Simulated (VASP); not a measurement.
A run of VASP 6.6.1 is set up as follows.

The input INCAR:

```
PREC     = Accurate       # precision mode
ENCUT    = 520            # plane-wave cutoff, eV
EDIFF    = 1E-6           # SCF threshold, eV
ISMEAR   = 0              # smearing method
SIGMA    = 0.01           # smearing width, eV
LREAL    = Auto         
LASPH    = T              # aspherical terms in the spheres
NELM     = 60             # most SCF steps
ALGO     = Normal         # electronic algorithm
ISIF     = 2              # what is computed and relaxed
LWAVE    = F              # write WAVECAR
LCHARG   = F              # write CHGCAR
GGA      = PE             # functional
IBRION   = 2              # ionic algorithm
NSW      = 100            # ionic steps
EDIFFG   = -0.03          # ionic threshold
NELECT   = 278.0
```

File KPOINTS:

```
Automatic mesh
0
Gamma
  1 1 1
  0.25 0.25 0.25
```

POSCAR

```
Ga15H2N16
1.0
    6.4372426900      0.0000000000      0.0000000000
   -3.2186213500      5.5748157000      0.0000000000
    0.0000000000      0.0000000000     10.4870679900
Ga N H
15 16 2
Direct
    0.3333333300      0.1666666700      0.2495684300
    0.1666666700      0.3333333300      0.4995684300
    0.3333333300      0.1666666700      0.7495684300
    0.1666666700      0.3333333300      0.9995684300
    0.3333333300      0.6666666700      0.2495684300
    0.1666666700      0.8333333300      0.4995684300
    0.3333333300      0.6666666700      0.7495684300
    0.1666666700      0.8333333300      0.9995684300
    0.8333333300      0.1666666700      0.2495684300
    0.8333333300      0.1666666700      0.7495684300
    0.6666666700      0.3333333300      0.9995684300
    0.8333333300      0.6666666700      0.2495684300
    0.6666666700      0.8333333300      0.4995684300
    0.8333333300      0.6666666700      0.7495684300
    0.6666666700      0.8333333300      0.9995684300
    0.3333333300      0.1666666700      0.4379315700
    0.1666666700      0.3333333300      0.1879315700
    0.3333333300      0.1666666700      0.9379315700
    0.1666666700      0.3333333300      0.6879315700
    0.3333333300      0.6666666700      0.4379315700
    0.1666666700      0.8333333300      0.1879315700
    0.3333333300      0.6666666700      0.9379315700
    0.1666666700      0.8333333300      0.6879315700
    0.8333333300      0.1666666700      0.4379315700
    0.6666666700      0.3333333300      0.1879315700
    0.8333333300      0.1666666700      0.9379315700
    0.6666666700      0.3333333300      0.6879315700
    0.8333333300      0.6666666700      0.4379315700
    0.6666666700      0.8333333300      0.1879315700
    0.8333333300      0.6666666700      0.9379315700
    0.6666666700      0.8333333300      0.6879315700
    0.5094880000      0.2547440000      0.4705030000
    0.7452560000      0.2547440000      0.4705030000
```

Potentials or basis: VASP PAW PBE potentials, release 64 (Ga_d, N, H).

Run with:

```bash
$ cat potpaw_PBE.64/Ga_d/POTCAR potpaw_PBE.64/N/POTCAR potpaw_PBE.64/H/POTCAR > POTCAR
$ mpirun -np 1 vasp_std > vasp.out
```

**Question.** What does it give for the energy gained by relaxing?

**Answer.** 15.7 meV/atom.

Forces on the atoms (eV/Å):
```
Ga   0.000  0.004  0.005
Ga   0.000  0.007  0.008
Ga   0.007 -0.015  0.000
Ga   0.000 -0.002 -0.009
Ga   0.000  0.007 -0.001
Ga   0.001  0.009  0.006
Ga   0.000  0.004 -0.004
Ga  -0.005 -0.004 -0.001
Ga   0.000  0.004  0.005
Ga  -0.007 -0.015  0.000
Ga   0.000 -0.006 -0.005
Ga   0.000  0.000  0.010
Ga  -0.001  0.009  0.006
Ga   0.000 -0.015  0.007
Ga   0.005 -0.004 -0.001
N   -0.008  0.000  0.000
N    0.000  0.005  0.014
N    0.001 -0.010  0.005
N    0.000 -0.006 -0.013
N    0.000  0.008  0.003
N   -0.009  0.002  0.007
N    0.000  0.005 -0.002
N    0.000 -0.012 -0.014
N    0.008  0.000  0.000
N    0.000  0.003  0.005
N   -0.001 -0.010  0.005
N    0.000 -0.009  0.004
N    0.000  0.010 -0.005
N    0.009  0.002  0.007
N    0.000 -0.002 -0.011
N    0.000 -0.012 -0.014
H    0.015  0.021 -0.009
H   -0.015  0.021 -0.009
```

Caveat: the k points lie up to 1.13 Å⁻¹ apart; the cell carries a net charge on a neutralising background, which shifts energy and pressure.

Timing: the PBE relaxation behind this (33 atoms in its input) took 37 min of wall time on one MPI rank of Intel Xeon 6975P-C (Granite Rapids). The host was shared with other jobs.
